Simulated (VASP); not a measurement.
# SiC: single point with LDA

The system is SiC.

```
Si C
1.0
     3.07600    0.00000    0.00000
    -1.53800    2.66389    0.00000
     0.00000    0.00000    5.04800
Si C
2 2
Direct
  0.33333 0.66667 0.00000
  0.66667 0.33333 0.50000
  0.33333 0.66667 0.38500
  0.66667 0.33333 0.88500
```

* Program: VASP 6.6.1
* Task: single point
* Functional: LDA
* Potentials or basis: VASP PAW LDA potentials, release 64 (Si, C)
* Cutoff: 600 eV
* k mesh: 6 × 6 × 4
* Occupations: gaussian, width 0.1 eV
* Spin: no spin polarisation
* Dipole correction: no
* Further INCAR settings: ALGO = Normal; EDIFF = 1e-06; NBANDS = 16

```yaml
Pressure: -3.8 GPa
Largest_force: 0.727 eV/Å
Band_gap_on_the_k_mesh: 2.20 eV (least direct gap 3.97 eV)
```

Forces on the atoms (eV/Å):
```
Si   0.000  0.000  0.727
Si   0.000  0.000  0.727
C    0.000  0.000 -0.727
C    0.000  0.000 -0.727
```

Stress tensor (GPa, compression positive):
```
-2.29  0.00  0.00
 0.00 -2.29  0.00
 0.00  0.00 -6.69
```

Levels at points of the mesh, in eV from the valence-band top:
```tsv
k point	band 4	band 5	band 6	band 7	band 8	band 9	band 10	band 11	band 12	band 13
(0.00, 0.00, 0.00)	-1.55	-1.55	-0.27	-0.27	0.00	4.58	6.04	6.39	6.39	7.46
(0.50, 0.00, 0.00)	-6.53	-5.44	-3.54	-3.29	-1.48	2.49	4.11	6.67	7.11	9.57
(0.00, 0.00, 0.50)	-4.43	-0.96	-0.96	-0.96	-0.96	5.65	5.65	7.07	7.07	7.07
(0.50, 0.00, 0.50)	-8.47	-2.69	-2.69	-2.34	-2.34	3.09	3.09	4.89	4.89	10.27
```

Run time: 13 s on 1 thread of Intel Xeon 8481C, on a shared host, peak memory 0.15 GiB.

Caveat: the cell stands under tension. Expect the measured gap to be larger: semilocal functionals such as LDA lack the derivative discontinuity.
